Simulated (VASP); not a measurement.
Set up this calculation in VASP 6.6.1, as the native input.

* Task: single point
* Functional: PBE
* Potentials or basis: VASP PAW PBE potentials, release 64 (Hf_pv, B)
* Cutoff: 500 eV
* k mesh: 9 × 9 × 4
* Occupations: gaussian, width 0.1 eV
* Spin: no spin polarisation
* Dipole correction: no
* Further INCAR settings: ALGO = Normal; EDIFF = 1e-06; NBANDS = 15

The structure of HfB2 lies in POSCAR:

```
HfB2
1.0
    3.1465460844      0.0000000000      0.0000000000
   -1.5732730422      2.7249888433      0.0000000000
    0.0000000000      0.0000000000      3.4876242577
Hf B
1 2
Direct
    0.0000000000      0.0000000000      0.0000000000
    0.3333333333      0.6666666667      0.4999449865
    0.6666666667      0.3333333333      0.5000550135
```

One way to write it, as run:

INCAR

```
SYSTEM = HfB2
PREC = Accurate
ENCUT = 500
EDIFF = 1E-6
ISMEAR = 0
SIGMA = 0.1
LREAL = .False.
LASPH = .True.
NELM = 120
ALGO = Normal
ISIF = 2
LWAVE = .False.
LCHARG = .False.
GGA = PE
NBANDS = 15
GGA_COMPAT = .False.
```

KPOINTS

```
regular mesh
0
Gamma
  9 9 4
  0 0 0
```

Potentials or basis: VASP PAW PBE potentials, release 64 (Hf_pv, B).

The run is started by

```sh
$ cat potpaw_PBE.64/Hf_pv/POTCAR potpaw_PBE.64/B/POTCAR > POTCAR
$ mpirun -np 1 vasp_std > vasp.out
```

It gave:

| Quantity | Value |
| --- | --- |
| Pressure | -0.3 GPa |
| Band gap on the k mesh | zero (bands 8 and 9 overlap by 0.43 eV) |

Caveat: the k points lie up to 0.45 Å⁻¹ apart; spin-orbit coupling is left out, which moves the levels of the heavy elements.

Run time: 18 s on 1 thread of Intel(R) Xeon(R) Processor (Emerald Rapids) (shared host), peak memory 0.15 GiB.
